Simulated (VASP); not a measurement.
# Ba8Zr8O23 (a cell with a defect) in VASP: single point with PBEsol

Aim: the single point of Ba8Zr8O23 (a cell with a defect) with PBEsol.

Everything below comes from runs of VASP 6.6.1. Logs are shortened: lines on timing, memory, paths and dates and some standing lists are left out, and cuts for length are marked.

## 1. The cell of the first run

The cell holds a defect, 39 atoms: a = 8.362 Å, b = 8.362 Å, c = 8.362 Å, α = 90.00°, β = 90.00°, γ = 90.00°.

## 2. Single point, PBEsol, collinear spin

INCAR

```
PREC = Accurate
ENCUT = 520
EDIFF = 1E-6
ISMEAR = -1
SIGMA = 0.05
LREAL = Auto
LASPH = T
NELM = 150
ALGO = Normal
ISIF = 2
LWAVE = F
LCHARG = F
ISPIN = 2
MAGMOM = 0 0 0 0 0 0 0 0 0.5 0.5 0 0 0 0 0 0 0 0 0 0 0 0 0 0 0 0 0 0 0 0 0 0 0 0 0 0 0 0 0
LORBIT = 11
LMAXMIX = 4
GGA = PS
NBANDS = 186
NELECT = 315.0
ISYM = 0
```

KPOINTS

```
Automatic mesh
0
Gamma
  1 1 1
  0.25 0.25 0.25
```

POSCAR

```
Ba8Zr8O23
1.0
    8.3619610000      0.0000000000      0.0000000000
    0.0000000000      8.3619610000      0.0000000000
    0.0000000000      0.0000000000      8.3619610000
Ba Zr O
8 8 23
Direct
    0.9987630000      0.0025240000      0.0001430000
    0.9984850000      0.9992930000      0.5017920000
    0.0009190000      0.4984840000      0.0004820000
    0.9990490000      0.5000590000      0.5004910000
    0.4991450000      0.0003080000      0.0004170000
    0.5003920000      0.9988770000      0.5005550000
    0.4970080000      0.5003510000      0.0004740000
    0.4999680000      0.5007120000      0.4992880000
    0.2487880000      0.2489240000      0.2514360000
    0.2504030000      0.2507320000      0.7493120000
    0.2488510000      0.7497100000      0.2505410000
    0.2499550000      0.7502310000      0.7496900000
    0.7492200000      0.2495780000      0.2509960000
    0.7498320000      0.2506310000      0.7501110000
    0.7494340000      0.7494870000      0.2501060000
    0.7499850000      0.7500650000      0.7505530000
    0.2434900000      0.2563800000      0.0002860000
    0.2561390000      0.7459340000      0.0000920000
    0.2415480000      0.7545030000      0.5000730000
    0.7525910000      0.2419690000      0.0004580000
    0.7453580000      0.2590000000      0.5004140000
    0.7421250000      0.7583400000      0.0002870000
    0.7560230000      0.7419720000      0.5002410000
    0.0003940000      0.2686590000      0.2567630000
    0.0008600000      0.2274450000      0.7456330000
    0.9995820000      0.7270860000      0.2426910000
    0.0005120000      0.7696200000      0.7587570000
    0.4987420000      0.2265790000      0.2495310000
    0.4999700000      0.2698860000      0.7526940000
    0.4999010000      0.7681070000      0.2556830000
    0.5003250000      0.7282070000      0.7448380000
    0.2302160000      0.9996360000      0.2471690000
    0.2736700000      0.0008480000      0.7513080000
    0.2730750000      0.4988170000      0.2553670000
    0.2315510000      0.4991820000      0.7431040000
    0.7718320000      0.9992850000      0.2566150000
    0.7320650000      0.9996910000      0.7436210000
    0.7304480000      0.4991560000      0.2405130000
    0.7727830000      0.5000790000      0.7589450000
```

Potentials or basis: VASP PAW PBE potentials, release 64 (Ba_sv, Zr_sv, O).

Run with:

```sh
cat potpaw_PBE.64/Ba_sv/POTCAR potpaw_PBE.64/Zr_sv/POTCAR potpaw_PBE.64/O/POTCAR > POTCAR
mpirun -np 1 vasp_std > vasp.out
```

OUTCAR:

```text
PREC = Accurate
   ENCUT = 520
   EDIFF = 1E-6
   ISMEAR = -1
   LREAL = Auto
   LASPH = T
   NELM = 150
   ISIF = 2
   ISPIN = 2
   LORBIT = 11
   GGA = PS
   NELECT = 315.0
   ISYM = 0

 ion  position               nearest neighbor table
   1  0.999  0.003  0.000-  27 2.80  32 2.83  25 2.84  36 2.86  20 2.87  17 2.95  22 2.96  18 3.04
                            26 3.07  24 3.09  37 3.09  33 3.10  14 3.61  13 3.61   9 3.61  10 3.62
   2  0.998  0.999  0.502-  36 2.79  25 2.79  32 2.88  27 2.88  19 2.88  23 2.96  37 3.01  21 3.03
                            24 3.04  33 3.11  26 3.14  16 3.60  14 3.61  12 3.61   9 3.62  13 3.62
   3  0.001  0.498  0.000-  39 2.78  26 2.78  17 2.87  24 2.88  35 2.89  18 2.97  20 2.99  38 3.02
                            27 3.04  22 3.07  25 3.11  34 3.12   9 3.61  10 3.61  11 3.62  14 3.62
   4  0.999  0.500  0.500-  35 2.81  24 2.81  23 2.87  39 2.87  26 2.87  21 2.93  19 2.94  25 3.07
                            34 3.07  27 3.12  38 3.13  14 3.61  16 3.62  11 3.62  15 3.62  10 3.62
   5  0.499  0.000  0.000-  33 2.81  28 2.81  22 2.87  30 2.89  37 2.90  20 2.93  18 2.94  17 3.03
                            32 3.05  29 3.06  31 3.12  36 3.13  13 3.62  12 3.62   9 3.62  10 3.62
   6  0.500  0.999  0.501-  37 2.81  30 2.81  33 2.83  28 2.83  19 2.98  21 2.99  23 3.03  31 3.05
                            36 3.05  29 3.10  32 3.10  12 3.61  16 3.61  15 3.62  13 3.62  10 3.62
   7  0.497  0.500  0.000-  38 2.80  29 2.83  34 2.84  31 2.86  18 2.88  17 2.94  22 2.98  20 3.04
                            39 3.07  35 3.09  30 3.09  28 3.09  10 3.61  11 3.61  12 3.61   9 3.62
   8  0.500  0.501  0.499-  34 2.79  31 2.80  29 2.87  21 2.88  38 2.90  23 2.94  30 3.02  19 3.03
                            35 3.03  28 3.10  39 3.15  15 3.61  13 3.61  11 3.62  10 3.62  12 3.62
   9  0.249  0.249  0.251-  24 2.08  32 2.09  28 2.10  34 2.10  17 2.10   1 3.61   3 3.61   4 3.62
                             5 3.62   2 3.62   7 3.62   6 3.62   8 3.62
  10  0.250  0.251  0.749-  35 2.08  29 2.09  25 2.10  33 2.10  17 2.10   7 3.61   3 3.61   4 3.62
                             8 3.62   5 3.62   6 3.62   1 3.62   2 3.63
  11  0.249  0.750  0.251-  19 2.09  26 2.09  18 2.10  32 2.10  30 2.11  34 2.11   7 3.61   8 3.62
                             3 3.62   4 3.62   6 3.62   5 3.63   2 3.63   1 3.64
  12  0.250  0.750  0.750-  19 2.09  27 2.09  18 2.09  31 2.10  33 2.11  35 2.11   7 3.61   6 3.61
                             2 3.61   8 3.62   5 3.62   4 3.62   3 3.63   1 3.64
  13  0.749  0.250  0.251-  21 2.09  38 2.09  20 2.10  36 2.10  28 2.10  24 2.11   1 3.61   8 3.61
                             6 3.62   4 3.62   5 3.62   2 3.62   3 3.63   7 3.64
  14  0.750  0.251  0.750-  21 2.09  20 2.09  29 2.10  39 2.10  37 2.10  25 2.11   1 3.61   4 3.61
                             2 3.61   3 3.62   6 3.62   8 3.62   5 3.63   7 3.63
  15  0.749  0.749  0.250-  22 2.09  30 2.09  23 2.09  36 2.10  38 2.10  26 2.10   8 3.61   6 3.62
                             4 3.62   2 3.62   5 3.62   7 3.63   3 3.63   1 3.63
  16  0.750  0.750  0.751-  22 2.09  37 2.09  23 2.09  31 2.10  39 2.10  27 2.10   2 3.60   6 3.61
                             4 3.62   8 3.62   1 3.62   5 3.63   3 3.63   7 3.63
  17  0.243  0.256  0.000-  10 2.10   9 2.10   3 2.87   7 2.94   1 2.95   5 3.03
  18  0.256  0.746  0.000-  12 2.09  11 2.10   7 2.88   5 2.94   3 2.97   1 3.04
  19  0.242  0.755  0.500-  11 2.09  12 2.09   2 2.88   4 2.94   6 2.98   8 3.03
  20  0.753  0.242  0.000-  14 2.09  13 2.10   1 2.87   5 2.93   3 2.99   7 3.04
  21  0.745  0.259  0.500-  13 2.09  14 2.09   8 2.88   4 2.93   6 2.99   2 3.03
[... 16 lines left out ...]
  38  0.730  0.499  0.241-  13 2.09  15 2.10   7 2.80   8 2.90   3 3.02   4 3.13
  39  0.773  0.500  0.759-  14 2.10  16 2.10   3 2.78   4 2.87   7 3.07   8 3.15

IMPORTANT INFORMATION: All symmetrisations will be switched off!
NOSYMM: (Re-)initialisation of all symmetry stuff for point group C_1.

----------------------------------------------------------------------------------------

                                     Primitive cell

  volume of cell :     584.6883

  direct lattice vectors                    reciprocal lattice vectors
     8.361961000  0.000000000  0.000000000     0.119589173  0.000000000  0.000000000
     0.000000000  8.361961000  0.000000000     0.000000000  0.119589173  0.000000000
     0.000000000  0.000000000  8.361961000     0.000000000  0.000000000  0.119589173

  length of vectors
     8.361961000  8.361961000  8.361961000     0.119589173  0.119589173  0.119589173

  position of ions in fractional coordinates (direct lattice)
     0.998763000  0.002524000  0.000143000
     0.998485000  0.999293000  0.501792000
     0.000919000  0.498484000  0.000482000
     0.999049000  0.500059000  0.500491000
     0.499145000  0.000308000  0.000417000
     0.500392000  0.998877000  0.500555000
[... 31 lines left out ...]
     0.730448000  0.499156000  0.240513000
     0.772783000  0.500079000  0.758945000

  ion indices of the primitive-cell ions
   primitive index   ion index
                 1           1
                 2           2
                 3           3
                 4           4
                 5           5
                 6           6
[... 31 lines left out ...]
                38          38
                39          39

[... 46 lines left out ...]
   LSORBIT =      F    spin-orbit coupling
   LASPH  =      T    aspherical Exc in radial PAW
   ENCUT  =  520.0 eV  38.22 Ry    6.18 a.u.  15.55 15.55 15.55*2*pi/ulx,y,z
   NELM   =    150;   NELMIN=  2; NELMDL= -5     # of ELM steps
   EDIFF  = 0.1E-05   stopping-criterion for ELM
   LREAL  =      T    real-space projection
   EDIFFG = 0.1E-04   stopping-criterion for IOM
   NSW    =      0    number of steps for IOM
   IBRION =     -1    ionic relax: 0-MD 1-quasi-New 2-CG
   NFREE  =      0    steps in history (QN), initial steepest desc. (CG)
   ISIF   =      2    stress and relaxation
   ISYM   =      0    0-nonsym 1-usesym 2-fastsym
   POTIM  = 0.5000    time-step for ionic-motion
   TEBEG  =    0.0;   TEEND  =   0.0 temperature during run
   PSTRESS=    0.0 pullay stress
   NELECT =     315.0000    total number of electrons
   NUPDOWN=      -1.0000    fix difference up-down
   EMIN   =  10.00;   EMAX   =-10.00  energy-range for DOS
   EFERMI =   0.00;   METHOD = LEGACY
   ISMEAR =    -1;   SIGMA  =   0.05  broadening in eV -4-tet -1-fermi 0-gaus
   EFERMI_NEDOS =   21; number of points for ismear=-14 and -15
   IALGO  =     38    algorithm
   IMIX   =      4    mixing-type and parameters
     AMIX     =   0.40;   BMIX     =  1.00
     AMIX_MAG =   1.60;   BMIX_MAG =  1.00
  volume/ion in A,a.u.               =      14.99       101.17
  Fermi-wavevector in a.u.,A,eV,Ry     =   1.332100  2.517304 24.143413  1.774491
  Thomas-Fermi vector in A             =   2.461061
   LORBIT       =     11    0 simple, 1 ext, 2 COOP (PROOUT), +10 PAW based schemes
   GGA     = PS    functional components
   LHFCALC =     F    Hartree Fock is set to
   AEXX    =    0.0000 exact exchange contribution
   IVDW    =     0    specifies the selected vdW correction
   LEPSILON=     F    determine dielectric tensor
   LRPA    =     F    only Hartree local field effects (RPA)
 spin polarized calculation
  energy-cutoff  :      520.00
  volume of cell :      584.69
 maximum number of plane-waves:     15747
 NGX is ok and might be reduce to    64
   NGX = 31   NGY = 31   NGZ = 31

 number of electron     315.0000033 magnetization       0.0062917

 Free energy of the ion-electron system (eV)
  ---------------------------------------------------
  ext. energy  EPLUGINS =         0.00000000
  ---------------------------------------------------
  free energy    TOTEN  =      -330.00332160 eV

  energy without entropy =     -329.88975488  energy(sigma->0) =     -329.94653824

 E-fermi :   7.2892     XC(G=0): -11.0206

 val. band max:        7.2889490545   @ k =   0.2500   0.2500   0.2500
 cond. band min:       7.2895711241   @ k =   0.2500   0.2500   0.2500
 fundamental gap:      0.0006220696
 Fermi energy:         7.2892360929

 spin component 1

 k-point     1 :       0.2500    0.2500    0.2500
  band No.  band energies     occupation
      1     -43.2093      1.00000
      2     -43.2061      1.00000
      3     -43.1770      1.00000
      4     -43.1767      1.00000
      5     -43.1735      1.00000
      6     -43.1699      1.00000
[... 677 lines left out ...]
    168       8.8365      0.00000
    169       8.8833      0.00000
 Fermi energy:         7.2892360929

 spin component 2

 k-point     1 :       0.2500    0.2500    0.2500
  band No.  band energies     occupation
      1     -43.2092      1.00000
      2     -43.2060      1.00000
      3     -43.1767      1.00000
      4     -43.1764      1.00000
      5     -43.1733      1.00000
      6     -43.1697      1.00000
[... 677 lines left out ...]
    168       8.8369      0.00000
    169       8.8836      0.00000
 [bands above 169 left out]

------------------------ aborting loop because EDIFF is reached ----------------------------------------

  FORCE on cell =-STRESS in cart. coord.  units (eV):
  Direction    XX          YY          ZZ          XY          YZ          ZX
  --------------------------------------------------------------------------------------
  -------------------------------------------------------------------------------------
  Total       11.1264934     10.9807622     13.9514628     -0.1902952      0.3666630      0.4166948
  in kB       30.4890916     30.0897552     38.2301423     -0.5214515      1.0047389      1.1418375
  external PRESSURE =      32.9363297 kB  Pullay stress =       0.0000000 kB

 VOLUME and BASIS-vectors are now :
 -----------------------------------------------------------------------------
  energy-cutoff  :      520.00
  volume of cell :      584.69
      direct lattice vectors                 reciprocal lattice vectors
     8.361961000  0.000000000  0.000000000     0.119589173  0.000000000  0.000000000
     0.000000000  8.361961000  0.000000000     0.000000000  0.119589173  0.000000000
     0.000000000  0.000000000  8.361961000     0.000000000  0.000000000  0.119589173

 POSITION                                       TOTAL-FORCE (eV/Angst)
 -----------------------------------------------------------------------------------
      8.35162      0.02111      0.00120         0.013146     -0.077150      0.017183
      8.34929      8.35605      4.19597         0.014186     -0.015215     -0.017720
      0.00768      4.16830      0.00403        -0.025462      0.036045      0.001997
      8.35401      4.18147      4.18509         0.002181      0.012532     -0.004305
      4.17383      0.00258      0.00349         0.011194     -0.013666      0.001552
      4.18426      8.35257      4.18562         0.007807     -0.005708     -0.011077
[... 31 lines left out ...]
      6.10798      4.17392      2.01116         0.013686     -0.002004      0.029110
      6.46198      4.18164      6.34627        -0.053454     -0.037085     -0.011027
 -----------------------------------------------------------------------------------
    total drift:                               -0.011305      0.007513     -0.003918

  FREE ENERGIE OF THE ION-ELECTRON SYSTEM (eV)
  ---------------------------------------------------
  free  energy   TOTEN  =      -330.0033215986 eV

  energy  without entropy=     -329.8897548837  energy(sigma->0) =     -329.94653824

 total charge

# of ion       s       p       d       tot
------------------------------------------
    1        1.999   5.618   0.305   7.923
    2        2.003   5.612   0.332   7.947
    3        1.999   5.618   0.307   7.924
    4        2.002   5.613   0.330   7.946
    5        1.999   5.618   0.304   7.921
    6        2.003   5.611   0.333   7.948
[... 31 lines left out ...]
   38        1.557   3.470   0.000   5.027
   39        1.558   3.470   0.000   5.028
--------------------------------------------------
tot         69.460 173.285  14.464 257.209

 magnetization (x)

# of ion       s       p       d       tot
------------------------------------------
    1        0.000  -0.000   0.000   0.000
    2        0.000   0.000   0.000   0.000
    3        0.000  -0.000   0.000   0.000
    4        0.000  -0.000   0.000   0.000
    5        0.000  -0.000   0.000   0.000
    6        0.000   0.000   0.000   0.000
[... 31 lines left out ...]
   38       -0.000  -0.000   0.000  -0.000
   39       -0.000  -0.000   0.000  -0.000
--------------------------------------------------
tot          0.000  -0.001   0.003   0.003
```

Run time: 42 min. Hardware: 1 thread of Oxide Virtual Turin-like, shared host; peak memory 1.1 GiB.

What came out:

* Free energy: -330.0033 eV
* Largest force: 0.135 eV/Å
* Net moment: 0.01 μB per cell
* Valence electrons inside the program's atomic spheres: Ba 7.92, 7.95 (each value once); Zr 9.76, 9.78, 9.77 (each value once); O 5.01, 5.03, 5.02 (each value once)

Forces in eV/Å, atoms in the order of the input:
```
Ba   0.013 -0.077  0.017
Ba   0.014 -0.015 -0.018
Ba  -0.025  0.036  0.002
Ba   0.002  0.013 -0.004
Ba   0.011 -0.014  0.002
Ba   0.008 -0.006 -0.011
Ba   0.069 -0.002 -0.009
Ba   0.016  0.002 -0.001
Zr   0.108  0.059 -0.031
Zr  -0.014 -0.103  0.021
Zr   0.036 -0.055 -0.005
Zr   0.004  0.018  0.006
Zr  -0.017 -0.007 -0.013
Zr   0.021 -0.016  0.007
Zr   0.025 -0.008  0.019
Zr   0.011 -0.040 -0.016
O    0.044 -0.043 -0.001
O   -0.003 -0.006 -0.013
O    0.037 -0.002  0.004
O    0.018  0.007  0.006
O    0.011 -0.038  0.011
O    0.013 -0.008 -0.008
O    0.005  0.011  0.006
O    0.005 -0.013 -0.016
O    0.048  0.089 -0.014
O    0.026  0.047  0.005
O   -0.011 -0.020 -0.026
O   -0.030  0.060 -0.001
O   -0.088 -0.027 -0.022
O   -0.042  0.009 -0.012
O   -0.015  0.063  0.024
O    0.011  0.095  0.028
O   -0.083  0.034  0.013
O   -0.116 -0.068  0.016
O    0.001 -0.004  0.019
O   -0.063  0.020 -0.021
O   -0.011  0.049  0.018
O    0.014 -0.002  0.029
O   -0.053 -0.037 -0.011
```

Caveat: the k points lie up to 0.38 Å⁻¹ apart; the cell carries a net charge on a neutralising background, which shifts energy and pressure; the cell is charged against a uniform background, so pressure and absolute levels hang on convention; the PAW data sets were made with another functional, which shifts forces and pressure a little; spin-orbit coupling is left out, which moves the levels of the heavy elements.
